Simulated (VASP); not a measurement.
# CdF2 (I4mm) in VASP: single point with r2SCAN

Aim: the single point of CdF2 with r2SCAN.

Program: VASP 6.6.1. These are calculated values, not measurements. Logs are shortened: lines on timing, memory, paths and dates and some standing lists are left out, and cuts for length are marked.

### 1 The cell of the first run

The structure is tetragonal, space group I4mm (No. 107). The conventional cell has a = 3.810 Å, b = 3.810 Å, c = 5.388 Å, α = 90.00°, β = 90.00°, γ = 90.00°. Cd (site symmetry 4mm) has 8 F at 2.28 to 2.39 Å within 3.0 Å. F (site symmetry 2mm) has 4 Cd at 2.28 to 2.39 Å and 6 F at 2.69 Å within 3.0 Å.

### 2 Single point, r2SCAN (all Cd atoms moved -0.100 Å, as atom 1 along Cartesian [0 1 0])

File POSCAR:

```
CdF2
1.0
    0.0000000000      2.6940000000      2.6940000000
    2.6940000000      0.0000000000      2.6940000000
    2.6940000000      2.6940000000      0.0000000000
Cd F
1 2
Direct
   -0.0185597624      0.0185597624     -0.0185597624
    0.2500000000      0.2500000000      0.2500000000
    0.7500000000      0.7500000000      0.7500000000
```

File INCAR.step1:

```
  ALGO = Normal
  EDIFF = 1E-5
  ENCUT = 770
  GGA = PE
  GGA_COMPAT = False
  ISMEAR = 0
  LASPH = True
  LCHARG = False
  LREAL = False
  LWAVE = True
  NBANDS = 24
  NELM = 120
  PREC = Accurate
  SIGMA = 0.05
```

File INCAR.step2:

```
  ALGO = Normal
  EDIFF = 1E-6
  ENCUT = 770
  GGA_COMPAT = False
  ISIF = 2
  ISMEAR = 0
  ISTART = 1
  LASPH = True
  LCHARG = False
  LMIXTAU = True
  LREAL = False
  LWAVE = False
  METAGGA = R2SCAN
  NBANDS = 24
  NELM = 120
  PREC = Accurate
  SIGMA = 0.05
```

File KPOINTS:

```
k-points
0
Gamma
  8 8 8
```

Potentials or basis: VASP PAW PBE potentials, release 64 (Cd_sv_GW, F).

The run is started by

```console
cat potpaw_PBE.64/Cd_sv_GW/POTCAR potpaw_PBE.64/F/POTCAR > POTCAR
cp INCAR.step1 INCAR
mpirun -np 1 vasp_std > vasp.out
cp INCAR.step2 INCAR
mpirun -np 1 vasp_std > vasp.out
```

OUTCAR:

```text
EDIFF = 1E-6
   ENCUT = 770
   ISIF = 2
   ISMEAR = 0
   ISTART = 1
   LASPH = True
   LREAL = False
   METAGGA = R2SCAN
   NELM = 120
   PREC = Accurate

 ion  position               nearest neighbor table
   1  0.981  0.019  0.981-   3 2.28   3 2.28   2 2.28   2 2.28
   2  0.250  0.250  0.250-   1 2.28   1 2.28
   3  0.750  0.750  0.750-   1 2.28   1 2.28

  LATTYP: Found a face centered cubic cell.
 ALAT       =     5.3880000000

  Lattice vectors:

 A1 = (   0.0000000000,   2.6940000000,   2.6940000000)
 A2 = (   2.6940000000,   0.0000000000,   2.6940000000)
 A3 = (   2.6940000000,   2.6940000000,   0.0000000000)

Analysis of symmetry for initial positions (statically):
=====================================================================
 Subroutine PRICEL returns:
 Original cell was already a primitive cell.

 Routine SETGRP: Setting up the symmetry group for a
 face centered cubic supercell.

 Subroutine GETGRP returns: Found  8 space group operations
 (whereof  8 operations were pure point group operations)
 out of a pool of 48 trial point group operations.

The static configuration has the point symmetry C_4v.

Analysis of symmetry for dynamics (positions and initial velocities):
=====================================================================
 Subroutine PRICEL returns:
 Original cell was already a primitive cell.

 Routine SETGRP: Setting up the symmetry group for a
 face centered cubic supercell.

 Subroutine GETGRP returns: Found  8 space group operations
 (whereof  8 operations were pure point group operations)
 out of a pool of 48 trial point group operations.

The dynamic configuration has the point symmetry C_4v.

 Subroutine INISYM returns: Found  8 space group operations
 (whereof  8 operations are pure point group operations),
 and found     1 'primitive' translations

----------------------------------------------------------------------------------------

                                     Primitive cell

  volume of cell :      39.1041

  direct lattice vectors                    reciprocal lattice vectors
     0.000000000  2.694000000  2.694000000    -0.185597624  0.185597624  0.185597624
     2.694000000  0.000000000  2.694000000     0.185597624 -0.185597624  0.185597624
     2.694000000  2.694000000  0.000000000     0.185597624  0.185597624 -0.185597624

  length of vectors
     3.809891337  3.809891337  3.809891337     0.321464515  0.321464515  0.321464515

  position of ions in fractional coordinates (direct lattice)
     0.981440238  0.018559762  0.981440238
     0.250000000  0.250000000  0.250000000
     0.750000000  0.750000000  0.750000000

  ion indices of the primitive-cell ions
   primitive index   ion index
                 1           1
                 2           2
                 3           3

----------------------------------------------------------------------------------------

 KPOINTS: k-points

Automatic generation of k-mesh.
 Grid dimensions read from file:
 generate k-points for:    8    8    8

 Generating k-lattice:

  Cartesian coordinates                     Fractional coordinates (reciprocal lattice)
    -0.023199703  0.023199703  0.023199703     0.125000000  0.000000000  0.000000000
     0.023199703 -0.023199703  0.023199703     0.000000000  0.125000000  0.000000000
     0.023199703  0.023199703 -0.023199703     0.000000000  0.000000000  0.125000000

  Length of vectors
     0.040183064  0.040183064  0.040183064

  Shift w.r.t. Gamma in fractional coordinates (k-lattice)
     0.000000000  0.000000000  0.000000000

 Subroutine IBZKPT returns following result:
 ===========================================

 Found     59 irreducible k-points:

 Following reciprocal coordinates:
            Coordinates               Weight
  0.000000  0.000000  0.000000      1.000000
  0.125000  0.000000  0.000000      8.000000
  0.250000  0.000000  0.000000      8.000000
  0.375000  0.000000  0.000000      8.000000
  0.500000  0.000000  0.000000      4.000000
  0.125000  0.125000  0.000000      4.000000
[... 16 lines left out ...]
  0.250000  0.000000  0.375000      8.000000
  0.500000  0.250000  0.000000     16.000000
 [... further k-points ...]
   k-points           NKPTS =     59   k-points in BZ     NKDIM =     59   number of bands    NBANDS=     24
   number of dos      NEDOS =    301   number of ions     NIONS =      3
   total plane-waves  NPLWV =  46656
   dimension x,y,z NGX =    36 NGY =   36 NGZ =   36
   dimension x,y,z NGXF=    72 NGYF=   72 NGZF=   72
   ions per type =               1   2
   NGX,Y,Z   is equivalent  to a cutoff of  15.71, 15.71, 15.71 a.u.
   NGXF,Y,Z  is equivalent  to a cutoff of  31.42, 31.42, 31.42 a.u.
 SYSTEM =  unknown system
   PREC   = accura    normal or accurate (medium, high low for compatibility)
   ISTART =      1    job   : 0-new  1-cont  2-samecut
   ICHARG =      0    charge: 1-file 2-atom 10-const
   ISPIN  =      1    spin polarized calculation?
   LNONCOLLINEAR =      F non collinear calculations
   LSORBIT =      F    spin-orbit coupling
   LASPH  =      T    aspherical Exc in radial PAW
   ENCUT  =  770.0 eV  56.59 Ry    7.52 a.u.   8.62  8.62  8.62*2*pi/ulx,y,z
   NELM   =    120;   NELMIN=  2; NELMDL=  0     # of ELM steps
   EDIFF  = 0.1E-05   stopping-criterion for ELM
   LREAL  =      F    real-space projection
   EDIFFG = 0.1E-04   stopping-criterion for IOM
   NSW    =      0    number of steps for IOM
   IBRION =     -1    ionic relax: 0-MD 1-quasi-New 2-CG
   NFREE  =      0    steps in history (QN), initial steepest desc. (CG)
   ISIF   =      2    stress and relaxation
   ISYM   =      2    0-nonsym 1-usesym 2-fastsym
   POTIM  = 0.5000    time-step for ionic-motion
   TEBEG  =    0.0;   TEEND  =   0.0 temperature during run
   PSTRESS=    0.0 pullay stress
   NELECT =      34.0000    total number of electrons
   NUPDOWN=      -1.0000    fix difference up-down
   EMIN   =  10.00;   EMAX   =-10.00  energy-range for DOS
   EFERMI =   0.00;   METHOD = LEGACY
   ISMEAR =     0;   SIGMA  =   0.05  broadening in eV -4-tet -1-fermi 0-gaus
   EFERMI_NEDOS =   21; number of points for ismear=-14 and -15
   IALGO  =     38    algorithm
   IMIX   =      4    mixing-type and parameters
     AMIX     =   0.40;   BMIX     =  1.00
     AMIX_MAG =   1.60;   BMIX_MAG =  1.00
  volume/ion in A,a.u.               =      13.03        87.96
  Fermi-wavevector in a.u.,A,eV,Ry     =   1.562525  2.952743 33.218397  2.441483
  Thomas-Fermi vector in A             =   2.665430
   LORBIT       =      0    0 simple, 1 ext, 2 COOP (PROOUT), +10 PAW based schemes
   METAGGA = R2SCAN    functional components
   LHFCALC =     F    Hartree Fock is set to
   AEXX    =    0.0000 exact exchange contribution
   IVDW    =     0    specifies the selected vdW correction
   LEPSILON=     F    determine dielectric tensor
   LRPA    =     F    only Hartree local field effects (RPA)
 non-spin polarized calculation
 Gauss-broadening in eV      SIGMA  =   0.05
  energy-cutoff  :      770.00
  volume of cell :       39.10
 maximum number of plane-waves:      1924
 NGX is ok and might be reduce to    36

 number of electron      34.0000001 magnetization

 Free energy of the ion-electron system (eV)
  ---------------------------------------------------
  ext. energy  EPLUGINS =         0.00000000
  ---------------------------------------------------
  free energy    TOTEN  =       -33.81913620 eV

  energy without entropy =      -33.81913620  energy(sigma->0) =      -33.81913620

 E-fermi :   0.4137     XC(G=0): -11.2045

 val. band max:        0.0843889707   @ k =  -0.2500   0.5000   0.2500
 cond. band min:       3.8651863624   @ k =   0.0000   0.0000   0.0000
 fundamental gap:      3.7807973917
 Fermi energy:         0.4136815279

 k-point     1 :       0.0000    0.0000    0.0000
  band No.  band energies     occupation
      1    -100.9018      2.00000
      2     -61.1040      2.00000
      3     -61.0993      2.00000
      4     -61.0993      2.00000
      5     -21.8595      2.00000
      6     -20.8042      2.00000
[... 16 lines left out ...]
     23      20.8736      0.00000
     24      20.9794      0.00000

 k-point     2 :       0.1250    0.0000    0.0000
  band No.  band energies     occupation
      1    -100.9017      2.00000
      2     -61.1042      2.00000
      3     -61.0995      2.00000
      4     -61.0993      2.00000
      5     -21.8121      2.00000
      6     -20.8460      2.00000
[... 16 lines left out ...]
     23      20.4846      0.00000
     24      20.5389      0.00000

 k-point     3 :       0.2500    0.0000    0.0000
  band No.  band energies     occupation
      1    -100.9017      2.00000
      2     -61.1046      2.00000
      3     -61.1001      2.00000
      4     -61.0995      2.00000
      5     -21.6832      2.00000
      6     -20.9598      2.00000
[... 16 lines left out ...]
     23      19.8052      0.00000
     24      20.3944      0.00000

 k-point     4 :       0.3750    0.0000    0.0000
  band No.  band energies     occupation
      1    -100.9017      2.00000
      2     -61.1051      2.00000
      3     -61.1007      2.00000
      4     -61.0996      2.00000
      5     -21.5059      2.00000
      6     -21.1197      2.00000
[... 16 lines left out ...]
     23      19.2583      0.00000
     24      19.9375      0.00000

 k-point     5 :       0.5000    0.0000    0.0000
  band No.  band energies     occupation
      1    -100.9016      2.00000
      2     -61.1053      2.00000
      3     -61.1008      2.00000
      4     -61.0997      2.00000
      5     -21.3424      2.00000
      6     -21.2752      2.00000
[... 451 lines left out ...]
 k-point    22 :       0.3750    0.2500    0.0000
  band No.  band energies     occupation
      1    -100.9017      2.00000
      2     -61.1048      2.00000
      3     -61.1010      2.00000
      4     -61.1000      2.00000
      5     -21.5346      2.00000
      6     -21.0741      2.00000
[... 16 lines left out ...]
     23      21.3091      0.00000
     24      22.0763      0.00000

 k-point    23 :       0.2500    0.0000    0.3750
  band No.  band energies     occupation
      1    -100.9017      2.00000
      2     -61.1057      2.00000
      3     -61.1001      2.00000
      4     -61.0999      2.00000
      5     -21.5352      2.00000
      6     -21.0756      2.00000
[... 16 lines left out ...]
     23      21.3246      0.00000
     24      22.0596      0.00000

 k-point    24 :       0.5000    0.2500    0.0000
  band No.  band energies     occupation
      1    -100.9016      2.00000
      2     -61.1051      2.00000
      3     -61.1012      2.00000
      4     -61.1002      2.00000
      5     -21.4020      2.00000
      6     -21.1921      2.00000
[... 16 lines left out ...]
     23      20.8289      0.00000
     24      22.4001      0.00000

 [... further k-points ...]

------------------------ aborting loop because EDIFF is reached ----------------------------------------

  FORCE on cell =-STRESS in cart. coord.  units (eV):
  Direction    XX          YY          ZZ          XY          YZ          ZX
  --------------------------------------------------------------------------------------
  -------------------------------------------------------------------------------------
  Total        0.0778549     -0.0254527      0.0778549     -0.0000000      0.0000000      0.0000000
  in kB        3.1898750     -1.0428480      3.1898750     -0.0000000      0.0000000      0.0000000
  external PRESSURE =       1.7789673 kB  Pullay stress =       0.0000000 kB

 VOLUME and BASIS-vectors are now :
 -----------------------------------------------------------------------------
  energy-cutoff  :      770.00
  volume of cell :       39.10
      direct lattice vectors                 reciprocal lattice vectors
     0.000000000  2.694000000  2.694000000    -0.185597624  0.185597624  0.185597624
     2.694000000  0.000000000  2.694000000     0.185597624 -0.185597624  0.185597624
     2.694000000  2.694000000  0.000000000     0.185597624  0.185597624 -0.185597624

 POSITION                                       TOTAL-FORCE (eV/Angst)
 -----------------------------------------------------------------------------------
      2.69400      5.28800      2.69400         0.000000      0.528361      0.000000
      1.34700      1.34700      1.34700         0.000000     -0.264180      0.000000
      4.04100      4.04100      4.04100        -0.000000     -0.264180     -0.000000
 -----------------------------------------------------------------------------------
    total drift:                               -0.000000     -0.000452     -0.000000

  FREE ENERGIE OF THE ION-ELECTRON SYSTEM (eV)
  ---------------------------------------------------
  free  energy   TOTEN  =       -33.8191361968 eV

  energy  without entropy=      -33.8191361968  energy(sigma->0) =      -33.81913620
```

Run time: 4.8 min. Hardware: 1 thread of Intel Xeon Platinum 8488C (Sapphire Rapids), shared host; peak memory 0.29 GiB.

What came out:

```
Free energy            : -33.8191 eV
Pressure               : 0.2 GPa
Largest force          : 0.528 eV/Å
Band gap on the k mesh : 3.78 eV (least direct gap 4.30 eV)
```

Forces in eV/Å, atoms in the order of the input:
```
Cd   0.000  0.528  0.000
F    0.000 -0.264  0.000
F    0.000 -0.264  0.000
```

Levels at points of the mesh, in eV from the valence-band top:
```csv
k point,band 13,band 14,band 15,band 16,band 17,band 18,band 19,band 20,band 21,band 22
"(0.00, 0.00, 0.00)",-1.01,-0.97,-0.54,-0.54,-0.52,3.78,13.61,13.64,13.64,17.92
"(0.50, 0.00, 0.00)",-2.27,-1.85,-1.84,-0.43,-0.42,8.00,9.69,15.63,15.63,18.92
"(0.50, 0.50, 0.00)",-2.96,-2.78,-0.52,-0.13,-0.09,8.89,10.58,12.17,15.32,15.34
"(0.50, 0.00, 0.50)",-2.94,-2.94,-0.51,-0.11,-0.11,8.90,10.55,12.21,15.31,15.31
```

Caveat: the cell differs from its parent crystal (all Cd atoms moved -0.100 Å, as atom 1 along Cartesian [0 1 0]); the PAW data sets were made with another functional, which shifts forces and pressure a little.
